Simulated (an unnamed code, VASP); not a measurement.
## Y4I: VASP beside the unnamed code

Contents of INCAR:

```
SYSTEM = Y4I
PREC = Accurate
ENCUT = 600
EDIFF = 1E-7
ISMEAR = 0
SIGMA = 0.1
LREAL = .False.
LASPH = .True.
NELM = 100
ALGO = Normal
ISIF = 3
LWAVE = .False.
LCHARG = .False.
GGA = PE
IBRION = 2
NSW = 90
EDIFFG = -0.04
```

KPOINTS

```
regular mesh
0
Gamma
  4 4 4
  0 0 0
```

File POSCAR:

```
Y4I
1.0
   -3.2981388800      3.2981388800      3.2981388800
    3.2981388800     -3.2981388800      3.2981388800
    3.2981388800      3.2981388800     -3.2981388800
Y I
4 1
Direct
    0.0000000000      0.0000000000      0.5000000000
    0.0000000000      0.5000000000      0.0000000000
    0.5000000000      0.0000000000      0.0000000000
    0.5000000000      0.5000000000      0.5000000000
    0.0000000000      0.0000000000      0.0000000000
```

Input for the unnamed code:

```yaml
crystal:
  lattice:
    - [-3.29813888, 3.29813888, 3.29813888]
    - [3.29813888, -3.29813888, 3.29813888]
    - [3.29813888, 3.29813888, -3.29813888]
  atoms:
    - { symbol: "Y", position: [0.0, 0.0, 0.5] }
    - { symbol: "Y", position: [0.0, 0.5, 0.0] }
    - { symbol: "Y", position: [0.5, 0.0, 0.0] }
    - { symbol: "Y", position: [0.5, 0.5, 0.5] }
    - { symbol: I, position: [0.0, 0.0, 0.0] }
basis:
  ecutwfc: 420
kpoints:
  mp_grid: { grid: [4, 4, 4] }
hamiltonian:
  xc: pbe
scf:
  occupations: { method: gaussian, width: 0.1 }
  lower_state_search: "off"
output:
  forces: true
  stress: true
  eigenvalues: true
relax:
  adjacent_minimum: "off"
  f_tol: 0.04
  max_steps: 70
  cell: { stress_tol: 0.4 }
```

Change from the starting cell: species swapped into the CrGa4 type (Im-3m, No. 229).

Alike in both runs: task relaxation of cell and atoms; functional PBE; k mesh 4 × 4 × 4; occupations gaussian, width 0.1 eV; no spin polarisation.

```csv
,VASP,unnamed code
version,VASP 6.6.1,unnamed code
potentials or method,"VASP PAW PBE potentials, release 64 (Y_sv, I), cutoff 600 eV","scalar-relativistic, plane waves, PAW"
valence electrons in the cell,51,61
```

The unnamed code gave:

```
gap on the k mesh at the Fermi level, each at its own relaxed structure (eV) : none
relaxed volume (Å³/atom)                                                     : 35.43
relaxed length of the cell vector where the two differ most in proportion (Å)              : 6.128
```

Q: Estimate VASP's values.

A: gap on the k mesh at the Fermi level, each at its own relaxed structure (eV): none; relaxed volume (Å³/atom): 35.34; relaxed length of the cell vector where the two differ most in proportion (Å): 6.123.

A gap of «none» marks a metal or a gap that the smearing closes. VASP's potentials hold 51 valence electrons a cell and the unnamed code's 61, so a difference there can come from the potentials and not from the codes.

Neither program's run includes spin-orbit coupling. Noted on VASP's run: the volume moved by over 15 %.

Cost of the runs:

|  | VASP | unnamed code |
| --- | --- | --- |
| wall time | not given | 35 s |
| run on | 1 core | 1 thread |
| processor | Intel Xeon 8259CL | Intel Xeon at 2.5 GHz (Skylake/Cascade Lake) |
| launch command | `mpirun -np 1 vasp_std > vasp.out` | `dft run input.yaml --threads 1 --pin off --max-ram 2560MiB --backend cpu --events-out ev --progress --plain --runs-dir out` |

Each time is that of a single run on a shared host, so it is rough. The unnamed code's time covers its whole relaxation, of 5 steps. The unnamed code was a development build.
